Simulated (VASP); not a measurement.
# ScCo2Si2 (I4/mmm) in VASP: single point with LDA

Aim: the single point of ScCo2Si2 with LDA.

All numbers are computed with VASP 6.6.1; they aren't measurements. Logs are shortened: lines on timing, memory, paths and dates and some standing lists are left out, and cuts for length are marked.

### Step 1. The cell of the first run

It takes space group I4/mmm (No. 139, tetragonal). Conventional cell: a = 3.694 Å, b = 3.694 Å, c = 9.447 Å, α = 90.00°, β = 90.00°, γ = 90.00°. Sc (site symmetry 4/mmm) has 10 Si at 2.86 to 3.55 Å and 8 Co at 3.00 Å and 4 Sc at 3.69 Å within 3.8 Å. Co (site symmetry -4m2) has 4 Si at 2.20 Å and 4 Co at 2.61 Å and 4 Sc at 3.00 Å within 3.0 Å. Within 2.9 Å of Si (site symmetry 4mm) lie 4 Co at 2.20 Å and 1 Si at 2.35 Å and 4 Sc at 2.86 Å.

### Step 2. Single point, LDA

File INCAR:

```
PREC = Accurate ; ENCUT = 520
EDIFF = 1E-7 ; ISMEAR = 0
SIGMA = 0.1 ; LREAL = F
LASPH = T ; NELM = 100
ALGO = Normal ; ISIF = 2
LWAVE = F ; LCHARG = F
NBANDS = 26
```

File KPOINTS:

```
Automatic mesh
0
Gamma
  14 14 14
```

File POSCAR:

```
ScCo2Si2
1.0
   -1.8469017644      1.8469017644      4.7237184552
    1.8469017644     -1.8469017644      4.7237184552
    1.8469017644      1.8469017644     -4.7237184552
Sc Co Si
1 2 2
Direct
    0.0000000000      0.0000000000      0.0000000000
    0.2500000000      0.7500000000      0.5000000000
    0.7500000000      0.2500000000      0.5000000000
    0.6242195129      0.6242195129      0.0000000000
    0.3757804871      0.3757804871      0.0000000000
```

Potentials or basis: VASP PAW LDA potentials, release 64 (Sc_sv, Co, Si).

Run with:

```bash
$ cat potpaw_LDA.64/Sc_sv/POTCAR potpaw_LDA.64/Co/POTCAR potpaw_LDA.64/Si/POTCAR > POTCAR
$ mpirun -np 1 vasp_std > vasp.out
```

OUTCAR:

```text
PREC = Accurate
   ENCUT = 520
   EDIFF = 1E-7
   ISMEAR = 0
   LREAL = F
   LASPH = T
   NELM = 100
   ISIF = 2

 ion  position               nearest neighbor table
   1  0.000  0.000  0.000-   4 2.86   4 2.86   4 2.86   5 2.86   4 2.86   5 2.86   5 2.86   5 2.86
                             2 3.00   3 3.00   3 3.00   2 3.00   3 3.00   2 3.00   2 3.00   3 3.00
   2  0.250  0.750  0.500-   4 2.20   5 2.20   5 2.20   4 2.20   3 2.61   3 2.61   3 2.61   3 2.61
                             1 3.00   1 3.00   1 3.00   1 3.00
   3  0.750  0.250  0.500-   4 2.20   5 2.20   5 2.20   4 2.20   2 2.61   2 2.61   2 2.61   2 2.61
                             1 3.00   1 3.00   1 3.00   1 3.00
   4  0.624  0.624  0.000-   2 2.20   3 2.20   2 2.20   3 2.20   5 2.35   1 2.86   1 2.86   1 2.86
                             1 2.86
   5  0.376  0.376  0.000-   2 2.20   3 2.20   2 2.20   3 2.20   4 2.35   1 2.86   1 2.86   1 2.86
                             1 2.86

  LATTYP: Found a body centered tetragonal cell.
 ALAT       =     3.6938035288
 C/A-ratio  =     2.5576446708

  Lattice vectors:

 A1 = (  -1.8469017644,   1.8469017644,   4.7237184552)
 A2 = (   1.8469017644,  -1.8469017644,   4.7237184552)
 A3 = (   1.8469017644,   1.8469017644,  -4.7237184552)

Analysis of symmetry for initial positions (statically):
=====================================================================
 Subroutine PRICEL returns:
 Original cell was already a primitive cell.

 Routine SETGRP: Setting up the symmetry group for a
 body centered tetragonal supercell.

 Subroutine GETGRP returns: Found 16 space group operations
 (whereof 16 operations were pure point group operations)
 out of a pool of 16 trial point group operations.

The static configuration has the point symmetry D_4h.

Analysis of symmetry for dynamics (positions and initial velocities):
=====================================================================
 Subroutine PRICEL returns:
 Original cell was already a primitive cell.

 Routine SETGRP: Setting up the symmetry group for a
 body centered tetragonal supercell.

 Subroutine GETGRP returns: Found 16 space group operations
 (whereof 16 operations were pure point group operations)
 out of a pool of 16 trial point group operations.

The dynamic configuration has the point symmetry D_4h.

 Subroutine INISYM returns: Found 16 space group operations
 (whereof 16 operations are pure point group operations),
 and found     1 'primitive' translations

----------------------------------------------------------------------------------------

                                     Primitive cell

  volume of cell :      64.4513

  direct lattice vectors                    reciprocal lattice vectors
    -1.846901764  1.846901764  4.723718455     0.000000000  0.270723657  0.105848815
     1.846901764 -1.846901764  4.723718455     0.270723657  0.000000000  0.105848815
     1.846901764  1.846901764 -4.723718455     0.270723657  0.270723657  0.000000000

  length of vectors
     5.397741037  5.397741037  5.397741037     0.290680701  0.290680701  0.382861068

  position of ions in fractional coordinates (direct lattice)
     0.000000000  0.000000000  0.000000000
     0.250000000  0.750000000  0.500000000
     0.750000000  0.250000000  0.500000000
     0.624219513  0.624219513  0.000000000
     0.375780487  0.375780487  0.000000000

  ion indices of the primitive-cell ions
   primitive index   ion index
                 1           1
                 2           2
                 3           3
                 4           4
                 5           5

----------------------------------------------------------------------------------------

 KPOINTS: Automatic mesh

Automatic generation of k-mesh.
 Grid dimensions read from file:
 generate k-points for:   14   14   14

 Generating k-lattice:

  Cartesian coordinates                     Fractional coordinates (reciprocal lattice)
     0.000000000  0.019337404  0.007560630     0.071428571  0.000000000 -0.000000000
     0.019337404  0.000000000  0.007560630     0.000000000  0.071428571 -0.000000000
     0.019337404  0.019337404  0.000000000     0.000000000  0.000000000  0.071428571

  Length of vectors
     0.020762907  0.020762907  0.027347219

  Shift w.r.t. Gamma in fractional coordinates (k-lattice)
     0.000000000  0.000000000  0.000000000

 Subroutine IBZKPT returns following result:
 ===========================================

 Found    244 irreducible k-points:

 Following reciprocal coordinates:
            Coordinates               Weight
  0.000000  0.000000  0.000000      1.000000
  0.071429  0.000000 -0.000000      8.000000
  0.142857 -0.000000  0.000000      8.000000
  0.214286  0.000000  0.000000      8.000000
  0.285714 -0.000000  0.000000      8.000000
  0.357143  0.000000 -0.000000      8.000000
[... 16 lines left out ...]
  0.214286  0.142857  0.000000     16.000000
  0.285714  0.142857  0.000000     16.000000
 [... further k-points ...]
   k-points           NKPTS =    244   k-points in BZ     NKDIM =    244   number of bands    NBANDS=     26
   number of dos      NEDOS =    301   number of ions     NIONS =      5
   total plane-waves  NPLWV =  64000
   dimension x,y,z NGX =    40 NGY =   40 NGZ =   40
   dimension x,y,z NGXF=    80 NGYF=   80 NGZF=   80
   ions per type =               1   2   2
   NGX,Y,Z   is equivalent  to a cutoff of  12.32, 12.32, 12.32 a.u.
   NGXF,Y,Z  is equivalent  to a cutoff of  24.64, 24.64, 24.64 a.u.
 SYSTEM =  unknown system
   PREC   = accura    normal or accurate (medium, high low for compatibility)
   ISTART =      0    job   : 0-new  1-cont  2-samecut
   ICHARG =      2    charge: 1-file 2-atom 10-const
   ISPIN  =      1    spin polarized calculation?
   LNONCOLLINEAR =      F non collinear calculations
   LSORBIT =      F    spin-orbit coupling
   LASPH  =      T    aspherical Exc in radial PAW
   ENCUT  =  520.0 eV  38.22 Ry    6.18 a.u.  10.04 10.04 10.04*2*pi/ulx,y,z
   NELM   =    100;   NELMIN=  2; NELMDL= -5     # of ELM steps
   EDIFF  = 0.1E-06   stopping-criterion for ELM
   LREAL  =      F    real-space projection
   EDIFFG = 0.1E-05   stopping-criterion for IOM
   NSW    =      0    number of steps for IOM
   IBRION =     -1    ionic relax: 0-MD 1-quasi-New 2-CG
   NFREE  =      0    steps in history (QN), initial steepest desc. (CG)
   ISIF   =      2    stress and relaxation
   ISYM   =      2    0-nonsym 1-usesym 2-fastsym
   POTIM  = 0.5000    time-step for ionic-motion
   TEBEG  =    0.0;   TEEND  =   0.0 temperature during run
   PSTRESS=    0.0 pullay stress
   NELECT =      37.0000    total number of electrons
   NUPDOWN=      -1.0000    fix difference up-down
   EMIN   =  10.00;   EMAX   =-10.00  energy-range for DOS
   EFERMI =   0.00;   METHOD = LEGACY
   ISMEAR =     0;   SIGMA  =   0.10  broadening in eV -4-tet -1-fermi 0-gaus
   EFERMI_NEDOS =   21; number of points for ismear=-14 and -15
   IALGO  =     38    algorithm
   IMIX   =      4    mixing-type and parameters
     AMIX     =   0.40;   BMIX     =  1.00
     AMIX_MAG =   1.60;   BMIX_MAG =  1.00
  volume/ion in A,a.u.               =      12.89        86.99
  Fermi-wavevector in a.u.,A,eV,Ry     =   1.360603  2.571168 25.187670  1.851242
  Thomas-Fermi vector in A             =   2.487251
   LORBIT       =      0    0 simple, 1 ext, 2 COOP (PROOUT), +10 PAW based schemes
   GGA     = CA    functional components
   LHFCALC =     F    Hartree Fock is set to
   AEXX    =    0.0000 exact exchange contribution
   IVDW    =     0    specifies the selected vdW correction
   LEPSILON=     F    determine dielectric tensor
   LRPA    =     F    only Hartree local field effects (RPA)
 non-spin polarized calculation
 Gauss-broadening in eV      SIGMA  =   0.10
  energy-cutoff  :      520.00
  volume of cell :       64.45
 maximum number of plane-waves:      1766
   NGX = 21   NGY = 21   NGZ = 21

 number of electron      37.0000002 magnetization

 Free energy of the ion-electron system (eV)
  ---------------------------------------------------
  ext. energy  EPLUGINS =         0.00000000
  ---------------------------------------------------
  free energy    TOTEN  =       -39.45064109 eV

  energy without entropy =      -39.43704693  energy(sigma->0) =      -39.44384401

 E-fermi :   9.1950     XC(G=0): -12.3273

 val. band max:        9.1945461520   @ k =  -0.3571   0.4286   0.1429
 cond. band min:       9.1954066187   @ k =   0.5000   0.5000   0.2143
 fundamental gap:      0.0008604666
 Fermi energy:         9.1950394615

 k-point     1 :       0.0000    0.0000    0.0000
  band No.  band energies     occupation
      1     -39.5166      2.00000
      2     -18.5033      2.00000
      3     -18.4965      2.00000
      4     -18.4965      2.00000
      5      -2.3600      2.00000
      6       2.3752      2.00000
[... 18 lines left out ...]
     25      13.4835      0.00000
     26      13.4835      0.00000

 k-point     2 :       0.0714    0.0000   -0.0000
  band No.  band energies     occupation
      1     -39.5163      2.00000
      2     -18.5029      2.00000
      3     -18.5007      2.00000
      4     -18.4961      2.00000
      5      -2.2989      2.00000
      6       2.2914      2.00000
[... 18 lines left out ...]
     25      13.2718      0.00000
     26      13.4979      0.00000

 k-point     3 :       0.1429   -0.0000    0.0000
  band No.  band energies     occupation
      1     -39.5156      2.00000
      2     -18.5125      2.00000
      3     -18.5019      2.00000
      4     -18.4949      2.00000
      5      -2.1187      2.00000
      6       2.1235      2.00000
[... 18 lines left out ...]
     25      13.0210      0.00000
     26      13.5678      0.00000

 k-point     4 :       0.2143    0.0000    0.0000
  band No.  band energies     occupation
      1     -39.5146      2.00000
      2     -18.5294      2.00000
      3     -18.5005      2.00000
      4     -18.4931      2.00000
      5      -1.8291      2.00000
      6       1.9373      2.00000
[... 18 lines left out ...]
     25      13.1528      0.00000
     26      13.8473      0.00000

 k-point     5 :       0.2857   -0.0000    0.0000
  band No.  band energies     occupation
      1     -39.5134      2.00000
      2     -18.5481      2.00000
      3     -18.4989      2.00000
      4     -18.4912      2.00000
      5      -1.4493      2.00000
      6       1.7324      2.00000
[... 18 lines left out ...]
     25      13.2411      0.00000
     26      14.3449      0.00000

 k-point     6 :       0.3571    0.0000   -0.0000
  band No.  band energies     occupation
      1     -39.5124      2.00000
      2     -18.5649      2.00000
      3     -18.4974      2.00000
      4     -18.4894      2.00000
      5      -1.0152      2.00000
      6       1.4883      2.00000
[... 427 lines left out ...]
 k-point    21 :      -0.0714    0.0714    0.0000
  band No.  band energies     occupation
      1     -39.5161      2.00000
      2     -18.5024      2.00000
      3     -18.5007      2.00000
      4     -18.4999      2.00000
      5      -2.2549      2.00000
      6       2.3707      2.00000
[... 18 lines left out ...]
     25      13.1579      0.00000
     26      13.3985      0.00000

 k-point    22 :       0.1429    0.1429    0.0000
  band No.  band energies     occupation
      1     -39.5146      2.00000
      2     -18.5118      2.00000
      3     -18.5094      2.00000
      4     -18.5009      2.00000
      5      -1.8254      2.00000
      6       1.7520      2.00000
[... 18 lines left out ...]
     25      13.3539      0.00000
     26      13.3903      0.00000

 k-point    23 :       0.2143    0.1429    0.0000
  band No.  band energies     occupation
      1     -39.5136      2.00000
      2     -18.5274      2.00000
      3     -18.5085      2.00000
      4     -18.4995      2.00000
      5      -1.5227      2.00000
      6       1.6002      2.00000
[... 18 lines left out ...]
     25      13.3536      0.00000
     26      13.6170      0.00000

 k-point    24 :       0.2857    0.1429    0.0000
  band No.  band energies     occupation
      1     -39.5125      2.00000
      2     -18.5457      2.00000
      3     -18.5063      2.00000
      4     -18.4979      2.00000
      5      -1.1432      2.00000
      6       1.4614      2.00000
[... 18 lines left out ...]
     25      13.3393      0.00000
     26      13.7966      0.00000

 [... further k-points ...]

------------------------ aborting loop because EDIFF is reached ----------------------------------------

  FORCE on cell =-STRESS in cart. coord.  units (eV):
  Direction    XX          YY          ZZ          XY          YZ          ZX
  --------------------------------------------------------------------------------------
  -------------------------------------------------------------------------------------
  Total        0.1806725      0.1806725      0.1154820      0.0000000     -0.0000000      0.0000000
  in kB        4.4912894      4.4912894      2.8707360      0.0000000     -0.0000000      0.0000000
  external PRESSURE =       3.9511049 kB  Pullay stress =       0.0000000 kB

 VOLUME and BASIS-vectors are now :
 -----------------------------------------------------------------------------
  energy-cutoff  :      520.00
  volume of cell :       64.45
      direct lattice vectors                 reciprocal lattice vectors
    -1.846901764  1.846901764  4.723718455     0.000000000  0.270723657  0.105848815
     1.846901764 -1.846901764  4.723718455     0.270723657  0.000000000  0.105848815
     1.846901764  1.846901764 -4.723718455     0.270723657  0.270723657  0.000000000

 POSITION                                       TOTAL-FORCE (eV/Angst)
 -----------------------------------------------------------------------------------
      0.00000      0.00000      0.00000        -0.000000     -0.000000      0.000000
      1.84690      0.00000      2.36186        -0.000000     -0.000000      0.000000
      0.00000      1.84690      2.36186        -0.000000     -0.000000      0.000000
      0.00000      0.00000      5.89727        -0.000000     -0.000000     -0.025963
      0.00000      0.00000      3.55016         0.000000      0.000000      0.025963
 -----------------------------------------------------------------------------------
    total drift:                                0.000000     -0.000000     -0.000000

  FREE ENERGIE OF THE ION-ELECTRON SYSTEM (eV)
  ---------------------------------------------------
  free  energy   TOTEN  =       -39.4506410929 eV

  energy  without entropy=      -39.4370469281  energy(sigma->0) =      -39.44384401
```

Run time: 13 min. Hardware: 1 thread of Intel Xeon Platinum 8175M at 2.50GHz (Skylake/Cascade Lake), shared host; peak memory 0.51 GiB.

What came out:

- Free energy: -39.4506 eV
- Pressure: 0.4 GPa
- Largest force: 0.026 eV/Å
- Band gap on the k mesh: zero (an odd number of electrons rules out a gap without spin polarisation)

Forces in eV/Å, atoms in the order of the input:
```
Sc   0.000  0.000  0.000
Co   0.000  0.000  0.000
Co   0.000  0.000  0.000
Si   0.000  0.000 -0.026
Si   0.000  0.000  0.026
```

Stress tensor (GPa, compression positive):
```
0.45 0.00 0.00
0.00 0.45 0.00
0.00 0.00 0.29
```

Caveat: the run has no spin polarisation.
